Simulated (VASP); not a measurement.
Here is a VASP 6.6.1 calculation.

File POSCAR:

```
Co
1.0
    2.4742273103      0.0000000000      0.0000000000
   -1.2371136551      2.1427437054      0.0000000000
    0.0000000000      0.0000000000      4.0160555652
Co
2
Direct
    0.3333333333      0.6666666667      0.2500000000
    0.6666666667      0.3333333333      0.7500000000
```

INCAR.step1

```
SYSTEM = Co
PREC = Accurate
ENCUT = 520
ISMEAR = 1
SIGMA = 0.1
LREAL = .False.
LASPH = .True.
NELM = 150
ISPIN = 2
MAGMOM = 2.5 2.5
LMAXMIX = 4
NBANDS = 20
GGA = PE
ALGO = Normal
EDIFF = 1E-4
LWAVE = .True.
LCHARG = .False.
```

The input INCAR.step2:

```
SYSTEM = Co
PREC = Accurate
ENCUT = 520
EDIFF = 1E-6
ISMEAR = 1
SIGMA = 0.1
LREAL = .False.
LASPH = .True.
NELM = 150
ALGO = Normal
ISIF = 2
LWAVE = .False.
LCHARG = .False.
ISPIN = 2
MAGMOM = 2.5 2.5
LORBIT = 11
LMAXMIX = 4
METAGGA = R2SCAN
LMIXTAU = .True.
NBANDS = 20
ISTART = 1
```

File KPOINTS:

```
regular mesh
0
Gamma
  20 20 11
  0 0 0
```

Potentials or basis: VASP PAW PBE potentials, release 64 (Co).

Run with:

```console
$ cat potpaw_PBE.64/Co/POTCAR > POTCAR
$ cp INCAR.step1 INCAR
$ mpirun -np 1 vasp_std > vasp.out
$ cp INCAR.step2 INCAR
$ mpirun -np 1 vasp_std > vasp.out
```

**Question.** Estimate the site moments.

**Answer.** Co +1.82 μB.

**Question.** Predict the net moment.

**Answer.** 3.52 μB per cell.

**Question.** Estimate the pressure.

**Answer.** -0.2 GPa.

Caveat: the PAW data sets were made with another functional, which shifts forces and pressure a little.

Run time: the r2SCAN single point behind this (2 atoms in its input) needed 8.8 min of wall time on one MPI rank of Intel Xeon Platinum 8488C (Sapphire Rapids). The host was shared, so the time is rough.
